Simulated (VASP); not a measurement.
Here is a VASP 6.6.1 calculation.

File POSCAR:

```
Ga3Sb
1.0
   -1.9728567154      1.9728567154      5.1850219660
    1.9728567154     -1.9728567154      5.1850219660
    1.9728567154      1.9728567154     -5.1850219660
Ga Sb
3 1
Direct
    0.7500000000      0.2500000000      0.5000000000
    0.2500000000      0.7500000000      0.5000000000
    0.5000000000      0.5000000000      0.0000000000
    0.0000000000      0.0000000000      0.0000000000
```

The input INCAR.step1:

```
PREC = Accurate
ENCUT = 520
ISMEAR = 0
SIGMA = 0.1
LREAL = False
LASPH = True
NELM = 100
NBANDS = 30
GGA = PE
ALGO = Normal
EDIFF = 1E-4
LWAVE = True
LCHARG = False
```

The input INCAR.step2:

```
PREC = Accurate
ENCUT = 520
EDIFF = 1E-6
ISMEAR = 0
SIGMA = 0.1
LREAL = False
LASPH = True
NELM = 100
ALGO = Normal
ISIF = 2
LWAVE = False
LCHARG = True
METAGGA = R2SCAN
LMIXTAU = True
LELF = True
LVHAR = True
NBANDS = 30
ISTART = 1
```

KPOINTS

```
Automatic mesh
0
Gamma
  14 14 14
```

Potentials or basis: VASP PAW PBE potentials, release 64 (Ga_d, Sb).

Run with:

```sh
$ cat potpaw_PBE.64/Ga_d/POTCAR potpaw_PBE.64/Sb/POTCAR > POTCAR
$ cp INCAR.step1 INCAR
$ mpirun -np 1 vasp_std > vasp.out
$ cp INCAR.step2 INCAR
$ mpirun -np 1 vasp_std > vasp.out
```

**Question.** Estimate the pressure.

**Answer.** 3.4 GPa.

**Question.** Predict the band gap on the k mesh.

**Answer.** Zero (bands 22 and 23 overlap by 4.60 eV).

Stress tensor (GPa, compression positive):
```
3.47 0.00 0.00
0.00 3.47 0.00
0.00 0.00 3.28
```

Caveat: the cell stands under pressure; the PAW data sets were made with another functional, which shifts forces and pressure a little; spin-orbit coupling is left out, which moves the levels of the heavy elements.

Timing: the r2SCAN single point behind this (4 atoms in its input) needed 1.9 h on one MPI rank of virtual AMD Turin. The host was shared with other jobs.
